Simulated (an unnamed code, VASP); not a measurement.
BRhSe3: VASP beside the unnamed code

Contents of INCAR:

```
SYSTEM = BRhSe3
PREC = Accurate
ENCUT = 600
EDIFF = 1E-6
ISMEAR = 0
SIGMA = 0.1
LREAL = .FALSE.
LASPH = .TRUE.
NELM = 150
ALGO = Normal
ISIF = 3
LWAVE = .FALSE.
LCHARG = .FALSE.
ISPIN = 2
MAGMOM = 0 1 0 0 0
LORBIT = 11
LMAXMIX = 4
GGA = PE
IBRION = 2
NSW = 90
EDIFFG = -0.04
```

File KPOINTS:

```
Automatic mesh
0
G
  4 4 4
  0 0 0
```

Contents of POSCAR:

```
BRhSe3
1.0
    5.0816459200      0.0000000000      0.0000000000
    0.0000000000      5.0816459200      0.0000000000
    0.0000000000      0.0000000000      5.0816459200
B Rh Se
1 1 3
Direct
    0.0000000000      0.0000000000      0.0000000000
    0.5000000000      0.5000000000      0.5000000000
    0.5000000000      0.0000000000      0.0000000000
    0.0000000000      0.5000000000      0.0000000000
    0.0000000000      0.0000000000      0.5000000000
```

Input for the unnamed code:

```yaml
crystal:
  lattice:
    - [5.08164592, 0.0, 0.0]
    - [0.0, 5.08164592, 0.0]
    - [0.0, 0.0, 5.08164592]
  atoms:
    - { symbol: B, position: [0.0, 0.0, 0.0] }
    - { symbol: Rh, position: [0.5, 0.5, 0.5], spin: 1.0 }
    - { symbol: Se, position: [0.5, 0.0, 0.0] }
    - { symbol: Se, position: [0.0, 0.5, 0.0] }
    - { symbol: Se, position: [0.0, 0.0, 0.5] }
basis:
  ecutwfc: 420
kpoints:
  mp_grid: { grid: [4, 4, 4] }
hamiltonian:
  xc: pbe
scf:
  occupations: { method: gaussian, width: 0.1 }
  lower_state_search: "off"
output:
  forces: true
  stress: true
  eigenvalues: true
  populations: true
magnetization:
  spin_polarized: true
relax:
  adjacent_minimum: "off"
  f_tol: 0.04
  max_steps: 70
  cell: { stress_tol: 0.4 }
```

Alike in both runs: task relaxation of cell and atoms; functional PBE; k mesh 4 × 4 × 4; occupations gaussian, width 0.1 eV; collinear spin.

|  | VASP | unnamed code |
| --- | --- | --- |
| version | VASP 6.6.1 | unnamed code |
| potentials or method | VASP PAW PBE potentials, release 64 (B, Rh_pv, Se), cutoff 600 eV | scalar-relativistic, plane waves, PAW |
| valence electrons in the cell | 36 | 68 |

|  | VASP | unnamed code | unnamed code less VASP |
| --- | --- | --- | --- |
| gap on the k mesh at the Fermi level, each at its own relaxed structure (eV) | none | none | - |
| net moment per atom (μB) | 0.00 | 0.00 | 0.000 |
| relaxed volume (Å³/atom) | 16.64 | 16.71 | +0.072 |
| relaxed cell length with the largest relative difference (Å) | 4.366 | 4.372 | +0.0063 |

A gap of «none» marks a metal or a gap that the smearing closes. VASP's potentials hold 36 valence electrons a cell and the unnamed code's 68, so a difference there can come from the potentials and not from the codes. The unnamed code's warnings: seeded moment not kept.

Noted on VASP's run: the volume moved by over 15 %.

Time and hardware:

- unnamed code: 62 s of wall time on 1 thread of an Intel Xeon at 2.8 GHz (Skylake/Cascade Lake), started by `dft run input.yaml --threads 1 --pin off --max-ram 2560MiB --backend cpu --events-out ev --progress --plain --runs-dir out`.

Each run was timed once on a host shared with other jobs, which can slow it. The unnamed code's time covers its whole relaxation, of 6 steps. The unnamed code was a development build.
